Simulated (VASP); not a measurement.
Wanted: the native input for a VASP 6.6.1 run.

```yaml
Task: single point
Functional: PBEsol
Potentials_or_basis: VASP PAW PBE potentials, release 64 (Mg, O)
Cutoff: 520 eV
k_mesh: 6 × 6 × 6
Occupations: gaussian, width 0.05 eV
Spin: no spin polarisation
Dipole_correction: no
Further_INCAR_settings: ALGO = Normal; EDIFF = 1e-06; NBANDS = 26
```

The structure of MgO lies in POSCAR:

```
MgO
1.0
    4.2142114404      0.0000000000      0.0000000000
    0.0000000000     -4.2142114404      0.0000000000
    0.0000000000      0.0000000000     -4.2142114404
Mg O
4 4
Direct
    0.0503373021      0.0503373021      0.0000000000
    0.5000000000      0.5000000000      0.0000000000
    0.5000000000      0.0000000000      0.5000000000
    0.0000000000      0.5000000000      0.5000000000
    0.5000000000      0.0000000000      0.0000000000
    0.0000000000      0.5000000000      0.0000000000
    0.0000000000      0.0000000000      0.5000000000
    0.5000000000      0.5000000000      0.5000000000
```

This cell differs from its parent crystal: atom 1 (Mg) moved -0.300 Å towards its neighbour atom 2 (Mg) at 2.980 Å.

One way to write it, as run:

INCAR

```
ALGO = Normal
EDIFF = 1E-6
ENCUT = 520
GGA = PS
ISIF = 2
ISMEAR = 0
LASPH = True
LCHARG = False
LREAL = False
LWAVE = False
NBANDS = 26
NELM = 60
PREC = Accurate
SIGMA = 0.05
```

KPOINTS

```
k-points
0
Gamma
  6 6 6
```

Potentials or basis: VASP PAW PBE potentials, release 64 (Mg, O).

The run is started by

```sh
$ cat potpaw_PBE.64/Mg/POTCAR potpaw_PBE.64/O/POTCAR > POTCAR
$ mpirun -np 1 vasp_std > vasp.out
```

It gave:

```yaml
Pressure: 2.2 GPa
Largest_force: 3.245 eV/Å
Band_gap_on_the_k_mesh: 4.61 eV
```

Caveat: the cell differs from its parent crystal (atom 1 (Mg) moved -0.300 Å towards its neighbour atom 2 (Mg) at 2.980 Å); the PAW data sets were made with another functional, which shifts forces and pressure a little.

Run time: 70 s on 1 thread of Intel(R) Xeon(R) Platinum 8375C CPU @ 2.90GHz (Ice Lake), on a shared host, peak memory 0.22 GiB.
